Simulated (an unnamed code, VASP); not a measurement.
# KCl in VASP and in the unnamed code

The input INCAR:

```
SYSTEM = KCl
ALGO = Normal
EDIFF = 1E-8
ENCUT = 400
GGA = PS
GGA_COMPAT = .FALSE.
ISIF = 2
ISMEAR = -1
LASPH = .TRUE.
LCHARG = .FALSE.
LEFG = .TRUE.
LREAL = .FALSE.
LWAVE = .FALSE.
NBANDS = 15
NELM = 120
PREC = Accurate
SIGMA = 0.02
```

KPOINTS

```
k-points
0
G
  7 7 7
  0 0 0
```

Contents of POSCAR:

```
KCl
1.0
    3.6340000000      0.0000000000      0.0000000000
    0.0000000000      3.6340000000      0.0000000000
    0.0000000000      0.0000000000      3.5976600000
K Cl
1 1
Direct
    0.0000000000      0.0000000000      0.0000000000
    0.5000000000      0.5000000000      0.5000000000
```

Input for the unnamed code:

```yaml
crystal:
  lattice:
    - [3.634, 0.0, 0.0]
    - [0.0, 3.634, 0.0]
    - [0.0, 0.0, 3.59766]
  atoms:
    - { symbol: K, position: [0.0, 0.0, 0.0] }
    - { symbol: Cl, position: [0.5, 0.5, 0.5] }
kpoints:
  mp_grid: { grid: [7, 7, 7] }
scf:
  occupations: { method: fermi_dirac, width: 0.02 }
hamiltonian:
  xc: pbesol
  pseudopotentials: { kind: all_electron, datasets: crystal }
output:
  forces: true
  stress: true
  eigenvalues: true
  efg: { contact_densities: true }
```

Change from the starting cell: zz strain of -1 %, crystal datasets.

Alike in both runs: task electric field gradients; functional PBEsol; k mesh 7 × 7 × 7; occupations fermi-dirac, width 0.02 eV; no spin polarisation.

```csv
,VASP,unnamed code
version,VASP 6.6.1,unnamed code
potentials or method,"VASP PAW PBE potentials, release 64 (K_sv, Cl), cutoff 400 eV","all-electron PAW with datasets made for the crystal, scalar-relativistic"
```

|  | VASP | unnamed code | unnamed code less VASP |
| --- | --- | --- | --- |
| gap on the k mesh at the Fermi level (eV) | 5.41 | 5.42 | +0.006 |
| pressure (GPa) | 2.7 | 2.6 | -0.12 |
| traceless stress, the component that is largest in VASP (GPa) | 0.35 | 0.35 | +0.001 |
| size of Vzz on the site where it differs most (V/Å²) | 2.6 | 2.7 | +0.06 |

VASP's potentials were made for PBE, not for PBEsol. The unnamed code ran all-electron here, and VASP with PAW potentials.

Time and hardware:

- unnamed code: 3.5 s of wall time on 1 thread of an Arm Neoverse V2, started by `dft run input.yaml --threads 1 --pin off --max-ram 3072MiB --backend cpu --events-out ev --progress --plain --runs-dir out`.

Each run was timed once on a shared host, so it is rough. A run may also have computed things that aren't shown. The unnamed code was a development build.
